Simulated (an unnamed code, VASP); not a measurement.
## One calculation of BaTiO3, two programs

```
Ba Ti O
1.0
     2.82737    1.63238    2.31839
    -2.82737    1.63238    2.31839
     0.00000   -3.26476    2.31839
Ba Ti O
1 1 3
Direct
  0.99759 0.99759 0.99759
  0.48572 0.48572 0.48572
  0.50980 0.50980 0.01629
  0.01629 0.50980 0.50980
  0.50980 0.01629 0.50980
```

Alike in both runs: functional PBE; k mesh 5 × 5 × 5; occupations fermi-dirac, width 0.02 eV; no spin polarisation.

The unnamed code relaxed the structure, and its values are those at the end. VASP's run is a single point on that final structure, the one shown.

```csv
,VASP,unnamed code
version,VASP 6.6.1,unnamed code
potentials or method,"VASP PAW PBE potentials, release 64 (Ba_sv, Ti_sv, O_h)","plane-wave PAW, scalar-relativistic"
plane-wave cutoff (eV),1340,420
valence electrons in the cell,40,40
```

```csv
,VASP,unnamed code,unnamed code less VASP
gap on the k mesh at the Fermi level (eV),2.44,2.49,+0.052
pressure (GPa),6.1,4.5,-1.54
rms of the force components (eV/Å),0.015,0.003,-0.0116
```

The unnamed code's warnings: stress scf threshold loose.

Neither program's run includes spin-orbit coupling.

How long it took:

- unnamed code: 10 s of wall time on 1 thread of an AMD EPYC 9R14 (Zen 4), started by `dft run input.yaml --threads 1 --pin off --max-ram 3072MiB --backend cpu --events-out ev --progress --plain --runs-dir out`.

Each run was timed once on a host shared with other jobs, which can slow it. The unnamed code's time covers its whole relaxation, of 6 steps. The unnamed code was a development build. These times show the scale of the cost.
